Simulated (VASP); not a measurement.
# HfO2 in VASP: further runs

HfO2 is run at these levels: r2SCAN, PBE; tasks: single point.

Everything below comes from runs of VASP 6.6.1. Logs are shortened: lines on timing, memory, paths and dates and some standing lists are left out, and cuts for length are marked.

### 1 The cell of the first run

The cell holds a slab with vacuum, 3 atoms: a = 3.232 Å, b = 3.232 Å, c = 29.276 Å, α = 90.00°, β = 90.00°, γ = 120.00°.

### 2 Single point, r2SCAN

POSCAR

```
HfO2
1.0
    3.2321282090      0.0000000000      0.0000000000
   -1.6160641045      2.7991051373      0.0000000000
    0.0000000000      0.0000000000     29.2760023432
Hf O
1 2
Direct
    0.0000000000      0.0000000000      0.3074190217
    0.3333333333      0.6666666667      0.3401968220
    0.6666666667      0.3333333333      0.2746412214
```

INCAR.step1

```
ALGO = Normal ; DIPOL = 0.5 0.5 0.307
EDIFF = 1E-4 ; ENCUT = 520
GGA = PE ; IDIPOL = 3
ISMEAR = 0 ; LASPH = True
LCHARG = False ; LDIPOL = True
LREAL = False ; LWAVE = True
NBANDS = 18 ; NELM = 60
PREC = Accurate ; SIGMA = 0.01
```

INCAR.step2

```
ALGO = Normal ; DIPOL = 0.5 0.5 0.307
EDIFF = 1E-7 ; ENCUT = 520
IDIPOL = 3 ; ISIF = 2
ISMEAR = 0 ; ISTART = 1
LASPH = True ; LCHARG = False
LDIPOL = True ; LMIXTAU = True
LREAL = False ; LWAVE = False
METAGGA = R2SCAN ; NBANDS = 18
NELM = 60 ; PREC = Accurate
SIGMA = 0.01
```

KPOINTS

```
k-points
0
Gamma
  9 9 1
```

Potentials or basis: VASP PAW PBE potentials, release 64 (Hf_pv, O).

Run with:

```bash
$ cat potpaw_PBE.64/Hf_pv/POTCAR potpaw_PBE.64/O/POTCAR > POTCAR
$ cp INCAR.step1 INCAR
$ mpirun -np 1 vasp_std > vasp.out
$ cp INCAR.step2 INCAR
$ mpirun -np 1 vasp_std > vasp.out
```

OUTCAR:

```text
EDIFF = 1E-7
   ENCUT = 520
   ISIF = 2
   ISMEAR = 0
   ISTART = 1
   LASPH = True
   LREAL = False
   METAGGA = R2SCAN
   NELM = 60
   PREC = Accurate

 ion  position               nearest neighbor table
   1  0.000  0.000  0.307-   3 2.10   2 2.10   3 2.10   2 2.10   3 2.10   2 2.10
   2  0.333  0.667  0.340-   1 2.10   1 2.10   1 2.10
   3  0.667  0.333  0.275-   1 2.10   1 2.10   1 2.10

  LATTYP: Found a hexagonal cell.
 ALAT       =     3.2321282090
 C/A-ratio  =     9.0578097310

  Lattice vectors:

 A1 = (   3.2321282090,   0.0000000000,   0.0000000000)
 A2 = (  -1.6160641045,   2.7991051373,   0.0000000000)
 A3 = (   0.0000000000,   0.0000000000,  29.2760023432)

Analysis of symmetry for initial positions (statically):
=====================================================================
 Subroutine PRICEL returns:
 Original cell was already a primitive cell.

 Routine SETGRP: Setting up the symmetry group for a
 hexagonal supercell.

 Subroutine GETGRP returns: Found 12 space group operations
 (whereof  6 operations were pure point group operations)
 out of a pool of 24 trial point group operations.

The static configuration has the point symmetry C_3v.
 The point group associated with its full space group is D_3d.

Analysis of symmetry for dynamics (positions and initial velocities):
=====================================================================
 Subroutine PRICEL returns:
 Original cell was already a primitive cell.

 Routine SETGRP: Setting up the symmetry group for a
 hexagonal supercell.

 Subroutine GETGRP returns: Found 12 space group operations
 (whereof  6 operations were pure point group operations)
 out of a pool of 24 trial point group operations.

The dynamic configuration has the point symmetry C_3v.
 The point group associated with its full space group is D_3d.

 Subroutine INISYM returns: Found 12 space group operations
 (whereof  6 operations are pure point group operations),
 and found     1 'primitive' translations

----------------------------------------------------------------------------------------

                                     Primitive cell

  volume of cell :     264.8619

  direct lattice vectors                    reciprocal lattice vectors
     3.232128209  0.000000000  0.000000000     0.309393667  0.178628517  0.000000000
    -1.616064104  2.799105137  0.000000000     0.000000000  0.357257034  0.000000000
     0.000000000  0.000000000 29.276002343     0.000000000  0.000000000  0.034157669

  length of vectors
     3.232128209  3.232128209 29.276002343     0.357257034  0.357257034  0.034157669

  position of ions in fractional coordinates (direct lattice)
     0.000000000  0.000000000  0.307419022
     0.333333333  0.666666667  0.340196822
     0.666666667  0.333333333  0.274641221

  ion indices of the primitive-cell ions
   primitive index   ion index
                 1           1
                 2           2
                 3           3

----------------------------------------------------------------------------------------

 KPOINTS: k-points

Automatic generation of k-mesh.
 Grid dimensions read from file:
 generate k-points for:    9    9    1

 Generating k-lattice:

  Cartesian coordinates                     Fractional coordinates (reciprocal lattice)
     0.034377074  0.019847613  0.000000000     0.111111111  0.000000000  0.000000000
     0.000000000  0.039695226  0.000000000     0.000000000  0.111111111  0.000000000
     0.000000000  0.000000000  0.034157669     0.000000000  0.000000000  1.000000000

  Length of vectors
     0.039695226  0.039695226  0.034157669

  Shift w.r.t. Gamma in fractional coordinates (k-lattice)
     0.000000000  0.000000000  0.000000000

 Subroutine IBZKPT returns following result:
 ===========================================

 Found     12 irreducible k-points:

 Following reciprocal coordinates:
            Coordinates               Weight
  0.000000  0.000000  0.000000      1.000000
  0.111111 -0.000000  0.000000      6.000000
  0.222222 -0.000000  0.000000      6.000000
  0.333333 -0.000000  0.000000      6.000000
  0.444444 -0.000000  0.000000      6.000000
  0.111111  0.111111  0.000000      6.000000
  0.222222  0.111111  0.000000     12.000000
  0.333333  0.111111  0.000000     12.000000
  0.444444  0.111111  0.000000      6.000000
  0.222222  0.222222  0.000000      6.000000
  0.333333  0.222222  0.000000     12.000000
  0.333333  0.333333  0.000000      2.000000
   k-points           NKPTS =     12   k-points in BZ     NKDIM =     12   number of bands    NBANDS=     18
   number of dos      NEDOS =    301   number of ions     NIONS =      3
   total plane-waves  NPLWV = 129024
   dimension x,y,z NGX =    24 NGY =   24 NGZ =  224
   dimension x,y,z NGXF=    48 NGYF=   48 NGZF=  448
   ions per type =               1   2
   NGX,Y,Z   is equivalent  to a cutoff of  12.34, 12.34, 12.72 a.u.
   NGXF,Y,Z  is equivalent  to a cutoff of  24.69, 24.69, 25.44 a.u.
 SYSTEM =  unknown system
   PREC   = accura    normal or accurate (medium, high low for compatibility)
   ISTART =      1    job   : 0-new  1-cont  2-samecut
   ICHARG =      0    charge: 1-file 2-atom 10-const
   ISPIN  =      1    spin polarized calculation?
   LNONCOLLINEAR =      F non collinear calculations
   LSORBIT =      F    spin-orbit coupling
   LASPH  =      T    aspherical Exc in radial PAW
   ENCUT  =  520.0 eV  38.22 Ry    6.18 a.u.   6.01  6.01 54.43*2*pi/ulx,y,z
   NELM   =     60;   NELMIN=  2; NELMDL=  0     # of ELM steps
   EDIFF  = 0.1E-06   stopping-criterion for ELM
   LREAL  =      F    real-space projection
   EDIFFG = 0.1E-05   stopping-criterion for IOM
   NSW    =      0    number of steps for IOM
   IBRION =     -1    ionic relax: 0-MD 1-quasi-New 2-CG
   NFREE  =      0    steps in history (QN), initial steepest desc. (CG)
   ISIF   =      2    stress and relaxation
   ISYM   =      2    0-nonsym 1-usesym 2-fastsym
   POTIM  = 0.5000    time-step for ionic-motion
   TEBEG  =    0.0;   TEEND  =   0.0 temperature during run
   PSTRESS=    0.0 pullay stress
   NELECT =      22.0000    total number of electrons
   NUPDOWN=      -1.0000    fix difference up-down
   EMIN   =  10.00;   EMAX   =-10.00  energy-range for DOS
   EFERMI =   0.00;   METHOD = LEGACY
   ISMEAR =     0;   SIGMA  =   0.01  broadening in eV -4-tet -1-fermi 0-gaus
   EFERMI_NEDOS =   21; number of points for ismear=-14 and -15
   IALGO  =     38    algorithm
   IMIX   =      4    mixing-type and parameters
     AMIX     =   0.40;   BMIX     =  1.00
     AMIX_MAG =   1.60;   BMIX_MAG =  1.00
  volume/ion in A,a.u.               =      88.29       595.79
  Fermi-wavevector in a.u.,A,eV,Ry     =   0.714292  1.349816  6.941873  0.510213
  Thomas-Fermi vector in A             =   1.802154
   LORBIT       =      0    0 simple, 1 ext, 2 COOP (PROOUT), +10 PAW based schemes
   METAGGA = R2SCAN    functional components
   LHFCALC =     F    Hartree Fock is set to
   AEXX    =    0.0000 exact exchange contribution
   IVDW    =     0    specifies the selected vdW correction
   LEPSILON=     F    determine dielectric tensor
   LRPA    =     F    only Hartree local field effects (RPA)
 non-spin polarized calculation
 Gauss-broadening in eV      SIGMA  =   0.01
  energy-cutoff  :      520.00
  volume of cell :      264.86
 maximum number of plane-waves:      7236
   NGX = 13   NGY = 13   NGZ =109

 dipolmoment           0.000000      0.000000     -0.000000 electrons x Angstroem

 number of electron      22.0000009 magnetization

 dipolmoment           0.000000      0.000000      0.000000 electrons x Angstroem

 Free energy of the ion-electron system (eV)
  ---------------------------------------------------
  ext. energy  EPLUGINS =         0.00000000
  ---------------------------------------------------
  free energy    TOTEN  =       -67.89348852 eV

  energy without entropy =      -67.89348852  energy(sigma->0) =      -67.89348852

 E-fermi :  -6.8560     XC(G=0):  -1.8772

 val. band max:       -6.9177783579   @ k =   0.2222   0.1111   0.0000
 cond. band min:      -1.3925903751   @ k =   0.4444  -0.0000   0.0000
 fundamental gap:      5.5251879828
 Fermi energy:        -6.8560125187

 k-point     1 :       0.0000    0.0000    0.0000
  band No.  band energies     occupation
      1     -36.8831      2.00000
      2     -36.3780      2.00000
      3     -36.3780      2.00000
      4     -25.0025      2.00000
      5     -23.0996      2.00000
      6     -10.5989      2.00000
[... 10 lines left out ...]
     17       1.4959      0.00000
     18       1.7959      0.00000

 k-point     2 :       0.1111   -0.0000    0.0000
  band No.  band energies     occupation
      1     -36.8612      2.00000
      2     -36.4865      2.00000
      3     -36.3962      2.00000
      4     -24.8025      2.00000
      5     -23.2248      2.00000
      6     -10.5302      2.00000
[... 10 lines left out ...]
     17       1.7110      0.00000
     18       1.9909      0.00000

 k-point     3 :       0.2222   -0.0000    0.0000
  band No.  band energies     occupation
      1     -36.8141      2.00000
      2     -36.7389      2.00000
      3     -36.4420      2.00000
      4     -24.3406      2.00000
      5     -23.4875      2.00000
      6     -10.3711      2.00000
[... 10 lines left out ...]
     17       2.4065      0.00000
     18       2.6159      0.00000

 k-point     4 :       0.3333   -0.0000    0.0000
  band No.  band energies     occupation
      1     -37.0337      2.00000
      2     -36.7318      2.00000
      3     -36.4934      2.00000
      4     -24.1547      2.00000
      5     -23.4267      2.00000
      6     -10.6595      2.00000
[... 123 lines left out ...]
      4     -23.8314      2.00000
      5     -23.6346      2.00000
      6     -10.2675      2.00000
[... 10 lines left out ...]
     17       4.2399      0.00000
     18       4.3368      0.00000

 k-point    11 :       0.3333    0.2222    0.0000
  band No.  band energies     occupation
      1     -37.0876      2.00000
      2     -36.7568      2.00000
      3     -36.6710      2.00000
      4     -23.9150      2.00000
      5     -23.4148      2.00000
      6     -10.4584      2.00000
[... 10 lines left out ...]
     17       5.2086      0.00000
     18       5.7443      0.00000

 k-point    12 :       0.3333    0.3333    0.0000
  band No.  band energies     occupation
      1     -36.9509      2.00000
      2     -36.9509      2.00000
      3     -36.6645      2.00000
      4     -23.6413      2.00000
      5     -23.6412      2.00000
      6      -9.8576      2.00000
[... 10 lines left out ...]
     17       6.0227      0.00000
     18       6.8537      0.00000

------------------------ aborting loop because EDIFF is reached ----------------------------------------

 vacuum level on the upper side and lower side of the slab       (xc-potential included)         0.006         0.005

  FORCE on cell =-STRESS in cart. coord.  units (eV):
  Direction    XX          YY          ZZ          XY          YZ          ZX
  --------------------------------------------------------------------------------------
  -------------------------------------------------------------------------------------
  Total       -0.8479427     -0.8479427     -0.4612847      0.0000000     -0.0000000     -0.0000000
  in kB       -5.1292929     -5.1292929     -2.7903591      0.0000000     -0.0000000     -0.0000000
  external PRESSURE =      -4.3496483 kB  Pullay stress =       0.0000000 kB

 VOLUME and BASIS-vectors are now :
 -----------------------------------------------------------------------------
  energy-cutoff  :      520.00
  volume of cell :      264.86
      direct lattice vectors                 reciprocal lattice vectors
     3.232128209  0.000000000  0.000000000     0.309393667  0.178628517  0.000000000
    -1.616064104  2.799105137  0.000000000     0.000000000  0.357257034  0.000000000
     0.000000000  0.000000000 29.276002343     0.000000000  0.000000000  0.034157669

 POSITION                                       TOTAL-FORCE (eV/Angst)
 -----------------------------------------------------------------------------------
      0.00000      0.00000      9.00000        -0.000000      0.000000      0.000000
     -0.00000      1.86607      9.95960        -0.000000      0.000000     -0.215848
      1.61606      0.93304      8.04040         0.000000     -0.000000      0.215848
 -----------------------------------------------------------------------------------
    total drift:                                0.000000      0.000000     -0.000100

  FREE ENERGIE OF THE ION-ELECTRON SYSTEM (eV)
  ---------------------------------------------------
  free  energy   TOTEN  =       -67.8934885229 eV

  energy  without entropy=      -67.8934885229  energy(sigma->0) =      -67.89348852

 vacuum level on the upper side and lower side of the slab         1.375         1.374
```

It took 3 min on 1 thread of Intel Xeon 6975P-C (Granite Rapids), shared host; peak memory 0.41 GiB.

Results:

* Free energy: -67.8935 eV
* Largest force: 0.216 eV/Å
* Band gap on the k mesh: 5.53 eV (least direct gap 5.73 eV)

Forces in eV/Å, atoms in the order of the input:
```
Hf   0.000  0.000  0.000
O    0.000  0.000 -0.216
O    0.000  0.000  0.216
```

Levels at points of the mesh, in eV from the valence-band top:
```tsv
k point	band 8	band 9	band 10	band 11	band 12	band 13	band 14	band 15
(0.00, 0.00, 0.00)	-3.23	-0.63	-0.25	-0.25	5.76	5.76	6.36	8.14
```

Caveat: the PAW data sets were made with another functional, which shifts forces and pressure a little; spin-orbit coupling is left out, which moves the levels of the heavy elements.

### 3 Single point, PBE, non-collinear spin, zero start, spin-orbit coupling

INCAR

```
SYSTEM = HfO2
PREC = Accurate
ENCUT = 520
EDIFF = 1E-6
ISMEAR = 0
SIGMA = 0.01
LREAL = .FALSE.
LASPH = .TRUE.
NELM = 150
ALGO = Normal
ISIF = 2
LWAVE = .FALSE.
LCHARG = .FALSE.
LNONCOLLINEAR = .TRUE.
MAGMOM = 0 0 0 0 0 0 0 0 0
LORBIT = 11
LSORBIT = .TRUE.
GGA_COMPAT = .FALSE.
LORBMOM = .TRUE.
LMAXMIX = 4
LDIPOL = .TRUE.
IDIPOL = 3
DIPOL = 0.5 0.5 0.307
GGA = PE
NBANDS = 35
```

KPOINTS

```
regular mesh
0
G
  9 9 1
  0 0 0
```

POSCAR is that of step 2.

Potentials or basis: VASP PAW PBE potentials, release 64 (Hf_pv, O).

Run with:

```bash
$ cat potpaw_PBE.64/Hf_pv/POTCAR potpaw_PBE.64/O/POTCAR > POTCAR
$ mpirun -np 1 vasp_ncl > vasp.out
```

OUTCAR:

```text
SYSTEM = HfO2
   PREC = Accurate
   ENCUT = 520
   EDIFF = 1E-6
   ISMEAR = 0
   LREAL = .FALSE.
   LASPH = .TRUE.
   NELM = 150
   ISIF = 2
   LNONCOLLINEAR = .TRUE.
   LORBIT = 11
   LSORBIT = .TRUE.
   GGA = PE

 ion  position               nearest neighbor table
   1  0.000  0.000  0.307-   3 2.10   2 2.10   3 2.10   2 2.10   3 2.10   2 2.10
   2  0.333  0.667  0.340-   1 2.10   1 2.10   1 2.10
   3  0.667  0.333  0.275-   1 2.10   1 2.10   1 2.10

  LATTYP: Found a hexagonal cell.
 ALAT       =     3.2321282090
 C/A-ratio  =     9.0578097310

  Lattice vectors:

[... 765 lines left out ...]
     0.0000000     0.0000000     0.0000000     0.0000000     0.0000000     0.0000000     0.0000000
     0.0000000     0.0000000     0.0000000     0.0000000     0.0000000     0.0000000     0.0000000
     0.0000000     0.0000000     0.0000000     0.0000000     0.0000000     0.0000000     0.0000000
     0.0000000     0.0000000     0.0000000     0.0000000     0.0000000     0.0000000     0.0000000
     0.0000000     0.0000000     0.0000000     0.0000000     0.0000000     0.0000000     0.0000000
     0.0000000     0.0000000     0.0000000     0.0000000     0.0000000     0.0000000     0.0000000

 total charge

# of ion       s       p       d       tot
------------------------------------------
    1        0.318   6.725   1.505   8.548
    2        1.565   3.510   0.000   5.075
    3        1.565   3.510   0.000   5.075
--------------------------------------------------
tot          3.448  13.746   1.505  18.699

 magnetization (x)

# of ion       s       p       d       tot
------------------------------------------
    1        0.000   0.000   0.000   0.000
    2       -0.000   0.000   0.000  -0.000
    3       -0.000   0.000   0.000  -0.000
--------------------------------------------------
tot         -0.000   0.000   0.000  -0.000

 magnetization (y)

# of ion       s       p       d       tot
------------------------------------------
    1        0.000   0.000   0.000   0.000
    2        0.000  -0.000   0.000  -0.000
    3        0.000  -0.000   0.000  -0.000
--------------------------------------------------
tot          0.000  -0.000   0.000  -0.000

 magnetization (z)

# of ion       s       p       d       tot
------------------------------------------
    1       -0.000   0.000  -0.000  -0.000
    2       -0.000  -0.000   0.000  -0.000
    3        0.000  -0.000   0.000  -0.000
--------------------------------------------------
tot         -0.000  -0.000  -0.000  -0.000
```

stdout:

```text
POSCAR found type information on POSCAR HfO
 POSCAR found :  2 types and       3 ions
 scaLAPACK will be used
 LDA part: xc-table for (Slater+PW92), standard interpolation
 POSCAR, INCAR and KPOINTS ok, starting setup
 FFT: planning ... GRIDC
 FFT: planning ... GRID_SOFT
 FFT: planning ... GRID
 WAVECAR not read
 entering main loop
```

Wall time 3.9 min (1 thread of Intel Xeon 6975P-C (Granite Rapids), shared host); peak memory 0.93 GiB.

Results:

| Property | Result |
| --- | --- |
| Free energy | -30.4622 eV |
| Largest force | 0.148 eV/Å |
| Net moment | 0.00 μB per cell |
| Valence electrons inside the program's atomic spheres | Hf 8.55; O 5.08 |

Forces on the atoms (eV/Å):
```
Hf   0.000  0.000  0.000
O    0.000  0.000  0.148
O    0.000  0.000 -0.148
```

Moments on the atoms (μB; x, y, z):
```
Hf  0.00 0.00 0.00
O   0.00 0.00 0.00
O   0.00 0.00 0.00
```
